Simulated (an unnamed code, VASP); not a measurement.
Two plane-wave programs on CaInO6

```
Ca In O
1.0
     0.00000    4.24952    4.24952
     4.24952    0.00000    4.24952
     4.24952    4.24952    0.00000
Ca In O
1 1 6
Direct
  0.00000 0.00000 0.00000
  0.50000 0.50000 0.50000
  0.75000 0.25000 0.25000
  0.25000 0.75000 0.75000
  0.25000 0.75000 0.25000
  0.75000 0.25000 0.75000
  0.25000 0.25000 0.75000
  0.75000 0.75000 0.25000
```

Alike in both runs: task single point; functional PBE; k mesh 4 × 4 × 4; occupations gaussian, width 0.1 eV; collinear spin.

|  | VASP | unnamed code |
| --- | --- | --- |
| version | VASP 6.6.1 | unnamed code |
| potentials or method | VASP PAW PBE potentials, release 64 (Ca_sv, In_d, O) | scalar-relativistic, plane waves, PAW |
| plane-wave cutoff (eV) | 520 | 420 |
| valence electrons in the cell | 59 | 59 |

```tsv
	VASP	unnamed code	unnamed code less VASP
gap on the k mesh at the Fermi level (eV)	none	none	-
pressure (GPa)	7.9	7.6	-0.33
net moment per atom (μB)	0.88	0.88	0.000
size of the moment on the site where the two differ most (μB)	0.96	1.06	+0.101
```

Site moments also hang on the region over which each program counts them. A gap of «none» marks a metal or a gap that the smearing closes. The functional is the same, so the differences come from potentials, cutoffs and numerics.

Time and hardware:

|  | VASP | unnamed code |
| --- | --- | --- |
| wall time | not given | 8.9 s |
| run on | 1 core | 1 thread |
| processor | AMD EPYC 9R45 (Zen 5) | Arm Neoverse V2 |
| launch command | `mpirun -np 1 vasp_std > vasp.out` | `dft run input.yaml --threads 1 --pin off --max-ram 2048MiB --backend cpu --events-out ev --progress --plain --runs-dir out` |

Each time is that of a single run on a shared host, so it is rough. A run may also have computed things that aren't shown. The unnamed code was a development build. These times show the scale of the cost.
